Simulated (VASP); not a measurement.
# NiO (Fm-3m) in VASP: further runs, part 2 of 2

VASP 6.6.1. Earlier steps stand in the parts before.

**5. Single point, r2SCAN, collinear spin, ferromagnetic start**

POSCAR

```
NiO
1.0
    0.0000000000      2.0993200000      2.0993200000
    2.0993200000      0.0000000000      2.0993200000
    2.0993200000      2.0993200000      0.0000000000
Ni O
1 1
Direct
    0.0000000000      0.0000000000      0.0000000000
    0.5000000000      0.5000000000      0.5000000000
```

INCAR.step1

```
SYSTEM = NiO
ALGO = Normal ; EDIFF = 1E-4
ENCUT = 520 ; GGA = PE
ISMEAR = -1 ; ISPIN = 2
LASPH = .TRUE. ; LCHARG = .FALSE.
LMAXMIX = 4 ; LREAL = .FALSE.
LWAVE = .TRUE. ; MAGMOM = 2 0
NBANDS = 19 ; NELM = 150
NUPDOWN = 2.0 ; PREC = Accurate
SIGMA = 0.02
```

INCAR.step2

```
SYSTEM = NiO
ALGO = Normal ; EDIFF = 1E-6
ENCUT = 520 ; ISIF = 2
ISMEAR = -1 ; ISPIN = 2
ISTART = 1 ; LASPH = .TRUE.
LCHARG = .TRUE. ; LELF = .TRUE.
LMAXMIX = 4 ; LMIXTAU = .TRUE.
LORBIT = 11 ; LREAL = .FALSE.
LVHAR = .TRUE. ; LWAVE = .FALSE.
MAGMOM = 2 0 ; METAGGA = R2SCAN
NBANDS = 19 ; NELM = 150
NUPDOWN = 2.0 ; PREC = Accurate
SIGMA = 0.02
```

KPOINTS

```
k-points
0
G
  9 9 9
  0 0 0
```

Potentials or basis: VASP PAW PBE potentials, release 64 (Ni, O).

On the command line:

```sh
$ cat potpaw_PBE.64/Ni/POTCAR potpaw_PBE.64/O/POTCAR > POTCAR
$ cp INCAR.step1 INCAR
$ mpirun -np 1 vasp_std > vasp.out
$ cp INCAR.step2 INCAR
$ mpirun -np 1 vasp_std > vasp.out
```

OUTCAR:

```text
SYSTEM = NiO
   EDIFF = 1E-6
   ENCUT = 520
   ISIF = 2
   ISMEAR = -1
   ISPIN = 2
   ISTART = 1
   LASPH = .TRUE.
   LORBIT = 11
   LREAL = .FALSE.
   METAGGA = R2SCAN
   NELM = 150
   NUPDOWN = 2.0
   PREC = Accurate

 ion  position               nearest neighbor table
   1  0.000  0.000  0.000-   2 2.10   2 2.10   2 2.10   2 2.10   2 2.10   2 2.10
   2  0.500  0.500  0.500-   1 2.10   1 2.10   1 2.10   1 2.10   1 2.10   1 2.10

  LATTYP: Found a face centered cubic cell.
 ALAT       =     4.1986400000

  Lattice vectors:

 A1 = (   0.0000000000,   2.0993200000,   2.0993200000)
 A2 = (   2.0993200000,   0.0000000000,   2.0993200000)
 A3 = (   2.0993200000,   2.0993200000,   0.0000000000)

Analysis of symmetry for initial positions (statically):
=====================================================================
 Subroutine PRICEL returns:
 Original cell was already a primitive cell.

 Routine SETGRP: Setting up the symmetry group for a
 face centered cubic supercell.

 Subroutine GETGRP returns: Found 48 space group operations
 (whereof 48 operations were pure point group operations)
 out of a pool of 48 trial point group operations.

The static configuration has the point symmetry O_h .

Analysis of symmetry for dynamics (positions and initial velocities):
=====================================================================
 Subroutine PRICEL returns:
 Original cell was already a primitive cell.

 Routine SETGRP: Setting up the symmetry group for a
 face centered cubic supercell.

 Subroutine GETGRP returns: Found 48 space group operations
 (whereof 48 operations were pure point group operations)
 out of a pool of 48 trial point group operations.

The dynamic configuration has the point symmetry O_h .

Analysis of structural, dynamic, and magnetic symmetry:
=====================================================================
 Subroutine PRICEL returns:
 Original cell was already a primitive cell.

 Routine SETGRP: Setting up the symmetry group for a
 face centered cubic supercell.
[... 140 lines left out ...]
 NGX is ok and might be reduce to    24
   NGX = 11   NGY = 11   NGZ = 11

 number of electron      16.0000011 magnetization       2.0000001

 Free energy of the ion-electron system (eV)
  ---------------------------------------------------
  ext. energy  EPLUGINS =         0.00000000
  ---------------------------------------------------
  free energy    TOTEN  =       -20.11051449 eV

  energy without entropy =      -20.11051449  energy(sigma->0) =      -20.11051449

 E-fermi :   6.9530     XC(G=0): -13.3067

 val. band max:        7.2127739443   @ k =   0.4444   0.0000   0.0000
 cond. band min:       8.0308976593   @ k =   0.0000   0.0000   0.0000
 fundamental gap:      0.8181237150
 Fermi energy:         7.8077388847

 spin component 1

 k-point     1 :       0.0000    0.0000    0.0000
  band No.  band energies     occupation
      1     -13.6527      1.00000
      2       3.3209      1.00000
      3       3.3209      1.00000
      4       4.2183      1.00000
      5       4.2184      1.00000
      6       4.2184      1.00000
[... 517 lines left out ...]
     18      40.9985      0.00000
     19      42.1559      0.00000

 [... further k-points ...]

 spin component 2

 k-point     1 :       0.0000    0.0000    0.0000
  band No.  band energies     occupation
      1     -13.1214      1.00000
      2       5.1038      1.00000
      3       5.1040      1.00000
      4       5.1041      1.00000
      5       5.2409      1.00000
      6       5.2409      1.00000
[... 517 lines left out ...]
     18      41.2671      0.00000
     19      42.8737      0.00000

 [... further k-points ...]
[... 5 lines left out ...]
  --------------------------------------------------------------------------------------
  -------------------------------------------------------------------------------------
  Total       -0.1665701     -0.1665701     -0.1665701     -0.0000000      0.0000000     -0.0000000
  in kB      -14.4225417    -14.4225417    -14.4225417     -0.0000000      0.0000000     -0.0000000
  external PRESSURE =     -14.4225417 kB  Pullay stress =       0.0000000 kB

 VOLUME and BASIS-vectors are now :
 -----------------------------------------------------------------------------
  energy-cutoff  :      520.00
  volume of cell :       18.50
      direct lattice vectors                 reciprocal lattice vectors
     0.000000000  2.099320000  2.099320000    -0.238172361  0.238172361  0.238172361
     2.099320000  0.000000000  2.099320000     0.238172361 -0.238172361  0.238172361
     2.099320000  2.099320000  0.000000000     0.238172361  0.238172361 -0.238172361

 POSITION                                       TOTAL-FORCE (eV/Angst)
 -----------------------------------------------------------------------------------
      0.00000      0.00000      0.00000         0.000000     -0.000000     -0.000000
      2.09932      2.09932      2.09932        -0.000000      0.000000      0.000000
 -----------------------------------------------------------------------------------
    total drift:                                0.000000     -0.000000     -0.000000

  FREE ENERGIE OF THE ION-ELECTRON SYSTEM (eV)
  ---------------------------------------------------
  free  energy   TOTEN  =       -20.1105144941 eV

  energy  without entropy=      -20.1105144941  energy(sigma->0) =      -20.11051449

 total charge

# of ion       s       p       d       tot
------------------------------------------
    1        0.331   0.407   8.162   8.900
    2        1.555   3.486   0.000   5.041
--------------------------------------------------
tot          1.886   3.893   8.162  13.941

 magnetization (x)

# of ion       s       p       d       tot
------------------------------------------
    1        0.011   0.012   1.672   1.694
    2        0.028   0.247   0.000   0.275
--------------------------------------------------
tot          0.039   0.259   1.672   1.969
```

OUTCAR.step1:

```text
SYSTEM = NiO
   EDIFF = 1E-4
   ENCUT = 520
   GGA = PE
   ISMEAR = -1
   ISPIN = 2
   LASPH = .TRUE.
   LREAL = .FALSE.
[... 1297 lines left out ...]
      0.00000      0.00000      0.00000        -0.000000      0.000000     -0.000000
      2.09932      2.09932      2.09932         0.000000     -0.000000      0.000000
 -----------------------------------------------------------------------------------
    total drift:                                0.000000     -0.000000     -0.000000

  FREE ENERGIE OF THE ION-ELECTRON SYSTEM (eV)
  ---------------------------------------------------
  free  energy   TOTEN  =       -11.4551320101 eV

  energy  without entropy=      -11.4550074936  energy(sigma->0) =      -11.45506975
```

It took 35 s on 1 thread of Intel Xeon 6975P-C (Granite Rapids), shared host; peak memory 0.16 GiB.

Results:

```
Free energy                                           : -20.1105 eV
Pressure                                              : -1.4 GPa
Net moment                                            : 2.00 μB per cell
Site moments                                          : Ni +1.69; O +0.28 μB
Valence electrons inside the program's atomic spheres : Ni 8.90; O 5.04
```

Caveat: the PAW data sets were made with another functional, which shifts forces and pressure a little; the total moment is fixed, so each spin has its own Fermi level; a cell with one magnetic atom can't hold antiferromagnetic order, which such compounds often take.

**6. Single point, r2SCAN, collinear spin, ferromagnetic start**

POSCAR is that of step 5.

INCAR.step1

```
SYSTEM = NiO
PREC = Accurate ; ENCUT = 520
ISMEAR = -1 ; SIGMA = 0.02
LREAL = .FALSE. ; LASPH = .TRUE.
NELM = 150 ; ISPIN = 2
MAGMOM = 0.2 0 ; LMAXMIX = 4
NBANDS = 19 ; GGA = PE
ALGO = Normal ; EDIFF = 1E-4
LWAVE = .TRUE. ; LCHARG = .FALSE.
```

INCAR.step2

```
SYSTEM = NiO
PREC = Accurate ; ENCUT = 520
EDIFF = 1E-6 ; ISMEAR = -1
SIGMA = 0.02 ; LREAL = .FALSE.
LASPH = .TRUE. ; NELM = 150
ALGO = Normal ; ISIF = 2
LWAVE = .FALSE. ; LCHARG = .FALSE.
ISPIN = 2 ; MAGMOM = 0.2 0
LORBIT = 11 ; LMAXMIX = 4
METAGGA = R2SCAN ; LMIXTAU = .TRUE.
NBANDS = 19 ; ISTART = 1
```

KPOINTS

```
Automatic mesh
0
G
  9 9 9
  0 0 0
```

Potentials or basis: VASP PAW PBE potentials, release 64 (Ni, O).

On the command line:

```sh
$ cat potpaw_PBE.64/Ni/POTCAR potpaw_PBE.64/O/POTCAR > POTCAR
$ cp INCAR.step1 INCAR
$ mpirun -np 1 vasp_std > vasp.out
$ cp INCAR.step2 INCAR
$ mpirun -np 1 vasp_std > vasp.out
```

OUTCAR:

```text
SYSTEM = NiO
   PREC = Accurate
   ENCUT = 520
   EDIFF = 1E-6
   ISMEAR = -1
   LREAL = .FALSE.
   LASPH = .TRUE.
   NELM = 150
   ISIF = 2
   ISPIN = 2
   LORBIT = 11
   METAGGA = R2SCAN
   ISTART = 1

 ion  position               nearest neighbor table
   1  0.000  0.000  0.000-   2 2.10   2 2.10   2 2.10   2 2.10   2 2.10   2 2.10
   2  0.500  0.500  0.500-   1 2.10   1 2.10   1 2.10   1 2.10   1 2.10   1 2.10

  LATTYP: Found a face centered cubic cell.
 ALAT       =     4.1986400000

  Lattice vectors:

 A1 = (   0.0000000000,   2.0993200000,   2.0993200000)
 A2 = (   2.0993200000,   0.0000000000,   2.0993200000)
 A3 = (   2.0993200000,   2.0993200000,   0.0000000000)

Analysis of symmetry for initial positions (statically):
=====================================================================
 Subroutine PRICEL returns:
 Original cell was already a primitive cell.

 Routine SETGRP: Setting up the symmetry group for a
 face centered cubic supercell.

 Subroutine GETGRP returns: Found 48 space group operations
 (whereof 48 operations were pure point group operations)
 out of a pool of 48 trial point group operations.

The static configuration has the point symmetry O_h .

Analysis of symmetry for dynamics (positions and initial velocities):
=====================================================================
 Subroutine PRICEL returns:
 Original cell was already a primitive cell.

 Routine SETGRP: Setting up the symmetry group for a
 face centered cubic supercell.

 Subroutine GETGRP returns: Found 48 space group operations
 (whereof 48 operations were pure point group operations)
 out of a pool of 48 trial point group operations.

The dynamic configuration has the point symmetry O_h .

Analysis of structural, dynamic, and magnetic symmetry:
=====================================================================
 Subroutine PRICEL returns:
 Original cell was already a primitive cell.

 Routine SETGRP: Setting up the symmetry group for a
 face centered cubic supercell.

 Subroutine GETGRP returns: Found 48 space group operations
[... 143 lines left out ...]
 number of electron      16.0000010 magnetization       0.0000571

 Free energy of the ion-electron system (eV)
  ---------------------------------------------------
  ext. energy  EPLUGINS =         0.00000000
  ---------------------------------------------------
  free energy    TOTEN  =       -19.22369044 eV

  energy without entropy =      -19.22028754  energy(sigma->0) =      -19.22198899

 E-fermi :   7.5539     XC(G=0): -13.3102

 val. band max:        7.5457900297   @ k =  -0.3333   0.4444   0.1111
 cond. band min:       7.5563223132   @ k =   0.3333   0.1111   0.0000
 fundamental gap:      0.0105322835
 Fermi energy:         7.5538905599

 spin component 1

 k-point     1 :       0.0000    0.0000    0.0000
  band No.  band energies     occupation
      1     -13.9527      1.00000
      2       4.2393      1.00000
      3       4.2393      1.00000
      4       4.2393      1.00000
      5       5.3701      1.00000
      6       5.3702      1.00000
[... 517 lines left out ...]
     18      40.9986      0.00000
     19      42.4473      0.00000

 [... further k-points ...]

 spin component 2

 k-point     1 :       0.0000    0.0000    0.0000
  band No.  band energies     occupation
      1     -13.9529      1.00000
      2       4.2392      1.00000
      3       4.2392      1.00000
      4       4.2392      1.00000
      5       5.3702      1.00000
      6       5.3702      1.00000
[... 517 lines left out ...]
     18      40.9985      0.00000
     19      42.4473      0.00000

 [... further k-points ...]
[... 5 lines left out ...]
  --------------------------------------------------------------------------------------
  -------------------------------------------------------------------------------------
  Total       -1.5063715     -1.5063715     -1.5063715     -0.0000000     -0.0000000      0.0000000
  in kB     -130.4297721   -130.4297721   -130.4297721     -0.0000000     -0.0000000      0.0000000
  external PRESSURE =    -130.4297721 kB  Pullay stress =       0.0000000 kB

 VOLUME and BASIS-vectors are now :
 -----------------------------------------------------------------------------
  energy-cutoff  :      520.00
  volume of cell :       18.50
      direct lattice vectors                 reciprocal lattice vectors
     0.000000000  2.099320000  2.099320000    -0.238172361  0.238172361  0.238172361
     2.099320000  0.000000000  2.099320000     0.238172361 -0.238172361  0.238172361
     2.099320000  2.099320000  0.000000000     0.238172361  0.238172361 -0.238172361

 POSITION                                       TOTAL-FORCE (eV/Angst)
 -----------------------------------------------------------------------------------
      0.00000      0.00000      0.00000         0.000000      0.000000      0.000000
      2.09932      2.09932      2.09932        -0.000000     -0.000000     -0.000000
 -----------------------------------------------------------------------------------
    total drift:                                0.000000     -0.000000     -0.000000

  FREE ENERGIE OF THE ION-ELECTRON SYSTEM (eV)
  ---------------------------------------------------
  free  energy   TOTEN  =       -19.2236904368 eV

  energy  without entropy=      -19.2202875447  energy(sigma->0) =      -19.22198899

 total charge

# of ion       s       p       d       tot
------------------------------------------
    1        0.315   0.377   8.333   9.025
    2        1.575   3.390   0.000   4.965
--------------------------------------------------
tot          1.890   3.766   8.333  13.990

 magnetization (x)

# of ion       s       p       d       tot
------------------------------------------
    1        0.000   0.000   0.000   0.000
    2       -0.000   0.000   0.000   0.000
--------------------------------------------------
tot          0.000   0.000   0.000   0.000
```

OUTCAR.step1:

```text
SYSTEM = NiO
   PREC = Accurate
   ENCUT = 520
   ISMEAR = -1
   LREAL = .FALSE.
   LASPH = .TRUE.
[... 1300 lines left out ...]
      0.00000      0.00000      0.00000         0.000000     -0.000000     -0.000000
      2.09932      2.09932      2.09932        -0.000000      0.000000      0.000000
 -----------------------------------------------------------------------------------
    total drift:                                0.000000     -0.000000     -0.000000

  FREE ENERGIE OF THE ION-ELECTRON SYSTEM (eV)
  ---------------------------------------------------
  free  energy   TOTEN  =       -11.3717000358 eV

  energy  without entropy=      -11.3691588579  energy(sigma->0) =      -11.37042945
```

OSZICAR.step1:

```text
N       E                     dE             d eps       ncg     rms          rms(c)
DAV:   1     0.865151956320E+02    0.86515E+02   -0.68768E+03  2804   0.103E+03
DAV:   2    -0.835506583737E+01   -0.94870E+02   -0.82310E+02  2733   0.237E+02
[... 11 lines left out ...]
DAV:  14    -0.113702327891E+02    0.11305E-02   -0.12481E-03  2987   0.496E-01    0.192E-01
DAV:  15    -0.113727636705E+02   -0.25309E-02   -0.18310E-02  3111   0.200E+00    0.336E-01
DAV:  16    -0.113722522573E+02    0.51141E-03   -0.11296E-03  3639   0.449E-01    0.265E-01
DAV:  17    -0.113699435723E+02    0.23087E-02   -0.51635E-03  3026   0.110E+00    0.179E-01
DAV:  18    -0.113717546544E+02   -0.18111E-02   -0.10848E-02  3248   0.152E+00    0.183E-01
DAV:  19    -0.113717000358E+02    0.54619E-04   -0.63545E-04  3428   0.306E-01
   1 F= -.11371700E+02 E0= -.11370429E+02  d E =-.254118E-02  mag=     0.1322
```

Wall time 53 s (1 thread of Intel Xeon 6975P-C (Granite Rapids), shared host); peak memory 0.16 GiB.

What came out:

```
Free energy                                           : -19.2237 eV
Pressure                                              : -13.0 GPa
Band gap on the k mesh                                : zero (filled and empty bands overlap)
Net moment                                            : 0.00 μB per cell
Valence electrons inside the program's atomic spheres : Ni 9.03; O 4.96
```

Levels at points of the mesh, in eV from the Fermi level:
Spin up:
| k point | band 6 | band 7 | band 8 | band 9 | band 10 | band 11 |
| --- | --- | --- | --- | --- | --- | --- |
| (0.00, 0.00, 0.00) | -2.18 | -2.18 | -1.47 | -1.47 | 1.96 | 18.52 |
Spin down:
| k point | band 4 | band 5 | band 6 | band 7 | band 8 | band 9 | band 10 | band 11 | band 12 | band 13 |
| --- | --- | --- | --- | --- | --- | --- | --- | --- | --- | --- |
| (0.00, 0.00, 0.00) | -3.31 | -2.18 | -2.18 | -2.18 | -1.47 | -1.47 | 1.96 | 18.52 | 19.55 | 19.55 |

Caveat: the PAW data sets were made with another functional, which shifts forces and pressure a little; semilocal functionals often make such compounds metallic where correlation or magnetic order opens a gap, which also shifts bond lengths.

**7. The runs side by side**

```csv
spin,fixed moment (μB),pressure (GPa),moment (μB)
"collinear, zero start",0.0,-13.0,0.00
"collinear, ferromagnetic start",-,-13.0,0.00
"collinear, ferromagnetic start",4.0,59.9,4.00
"collinear, ferromagnetic start",2.0,-1.4,2.00
```

Alike in all rows: task single point; level r2SCAN; potentials or basis VASP PAW PBE potentials, release 64 (Ni, O); cell as given; k mesh 9 × 9 × 9; cutoff (eV) 520; smearing fermi-dirac 0.02 eV.

Caveats: the PAW data sets were made with another functional, which shifts forces and pressure a little; the total moment is fixed, so each spin has its own Fermi level (some runs); a cell with one magnetic atom can't hold antiferromagnetic order, which such compounds often take (some runs); semilocal functionals often make such compounds metallic where correlation or magnetic order opens a gap, which also shifts bond lengths (some runs).

Absolute energies hang on the potentials; compare differences alone.
